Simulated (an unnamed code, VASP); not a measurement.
**Ti in VASP and in the unnamed code**

```
Ti
1.0
    -2.00053   -2.00053    0.00000
     2.00053   -2.00053    0.00000
     0.00000    0.00000   11.75320
Ti
6
Direct
  0.00000 0.00000 0.93615
  0.50000 0.50000 0.08509
  0.00000 0.00000 0.25530
  0.50000 0.50000 0.42551
  0.00000 0.00000 0.59572
  0.50000 0.50000 0.76594
```

Alike in both runs: task single point; functional LDA; k mesh 15 × 15 × 4; occupations gaussian, width 0.15 eV; no spin polarisation.

|  | VASP | unnamed code |
| --- | --- | --- |
| version | VASP 6.6.1 | unnamed code |
| potentials or method | VASP PAW LDA potentials, release 64 (Ti_sv) | scalar-relativistic, plane waves, PAW |
| plane-wave cutoff (eV) | 500 | 520 |
| valence electrons in the cell | 72 | 72 |

```tsv
	VASP	unnamed code	unnamed code less VASP
gap on the k mesh at the Fermi level (eV)	none	none	-
pressure (GPa)	3.0	3.2	+0.21
traceless stress, the component that is largest in VASP (GPa)	0.41	0.41	-0.001
rms of the force components (eV/Å)	0.355	0.355	+0.0004
```

LDA's correlation is that of Perdew and Zunger in VASP and of Perdew and Wang (1992) in the unnamed code. Atom by atom the forces differ by 0.001 eV/Å (rms over components). A gap of «none» marks a metal or a gap that the smearing closes.

Time and hardware:

- unnamed code: 21 s of wall time on 2 threads of an Intel Xeon Platinum 8259CL (Skylake/Cascade Lake), started by `dft run input.yaml --threads 2 --pin off --max-ram 4096MiB --backend cpu --events-out ev --progress --plain --runs-dir out`.

Each time is that of a single run on a host shared with other jobs, which can slow it. A time includes anything else that the run computed. The unnamed code was a development build.
